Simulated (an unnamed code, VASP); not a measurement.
**Ta4C3 in VASP and in the unnamed code**

The input POSCAR:

```
Ta4C3
1.0
    4.4247933843      0.0000000000      0.0000000000
    0.0000000000      4.4247933843      0.0000000000
    0.0000000000      0.0000000000      4.4247933843
Ta C
4 3
Direct
    0.0000000000      0.5000000000      0.5000000000
    0.5000000000      0.0000000000      0.5000000000
    0.5000000000      0.5000000000      0.0000000000
    0.0000000000      0.0000000000      0.0000000000
    0.5000000000      0.0000000000      0.0000000000
    0.0000000000      0.5000000000      0.0000000000
    0.0000000000      0.0000000000      0.5000000000
```

INCAR.step1

```
  PREC = Accurate
  ENCUT = 770
  ISMEAR = 0
  SIGMA = 0.15
  LREAL = F
  LASPH = T
  NELM = 120
  NBANDS = 41
  GGA = PE
  ALGO = Normal
  EDIFF = 1E-5
  LWAVE = T
  LCHARG = F
  GGA_COMPAT = F
```

Contents of INCAR.step2:

```
  PREC = Accurate
  ENCUT = 770
  EDIFF = 1E-6
  ISMEAR = 0
  SIGMA = 0.15
  LREAL = F
  LASPH = T
  NELM = 120
  ALGO = Normal
  ISIF = 2
  LWAVE = F
  LCHARG = F
  METAGGA = R2SCAN
  LMIXTAU = T
  NBANDS = 41
  ISTART = 1
  GGA_COMPAT = F
```

KPOINTS

```
Automatic mesh
0
Gamma
  10 10 10
```

Input for the unnamed code:

```yaml
crystal:
  lattice:
    - [4.4247933841, 0.0, 0.0]
    - [0.0, 4.4247933841, 0.0]
    - [0.0, 0.0, 4.4247933841]
  atoms:
    - { symbol: Ta, position: [0.0, 0.5, 0.5] }
    - { symbol: Ta, position: [0.5, 0.0, 0.5] }
    - { symbol: Ta, position: [0.5, 0.5, 0.0] }
    - { symbol: Ta, position: [0.0, 0.0, 0.0] }
    - { symbol: C, position: [0.5, 0.0, 0.0] }
    - { symbol: C, position: [0.0, 0.5, 0.0] }
    - { symbol: C, position: [0.0, 0.0, 0.5] }
basis:
  ecutwfc: 500
kpoints:
  mp_grid: { grid: [10, 10, 10] }
hamiltonian:
  xc: r2scan
scf:
  occupations: { method: gaussian, width: 0.15 }
output:
  forces: true
  stress: true
  eigenvalues: true
```

Alike in both runs: task single point; functional r2SCAN; k mesh 10 × 10 × 10; occupations gaussian, width 0.15 eV; no spin polarisation.

|  | VASP | unnamed code |
| --- | --- | --- |
| version | VASP 6.6.1 | unnamed code |
| potentials or method | VASP PAW PBE potentials, release 64 (Ta_sv_GW, C) | scalar-relativistic, plane waves, PAW |
| plane-wave cutoff (eV) | 770 | 500 |
| valence electrons in the cell | 64 | 64 |

|  | VASP | unnamed code | unnamed code less VASP |
| --- | --- | --- | --- |
| gap on the k mesh at the Fermi level (eV) | none | none | - |
| pressure (GPa) | -0.2 | 0.0 | +0.22 |

VASP's potentials were made for PBE, not for r2SCAN. A gap of «none» marks a metal or a gap that the smearing closes. The functional is the same, so the differences come from potentials, cutoffs and numerics.

Neither program's run includes spin-orbit coupling.

Cost of the runs:

|  | VASP | unnamed code |
| --- | --- | --- |
| wall time | not given | 17 s |
| run on | 1 core | 2 threads |
| processor | Intel Xeon 6975P-C (Granite Rapids) | Intel Xeon Platinum 8259CL (Skylake/Cascade Lake) |
| launch command | `mpirun -np 1 vasp_std > vasp.out` | `dft run input.yaml --threads 2 --pin off --max-ram 5120MiB --backend cpu --events-out ev --progress --plain --runs-dir out` |

Each run was timed once on a host shared with other jobs, which can slow it. A time includes anything else that the run computed. The unnamed code was a development build.
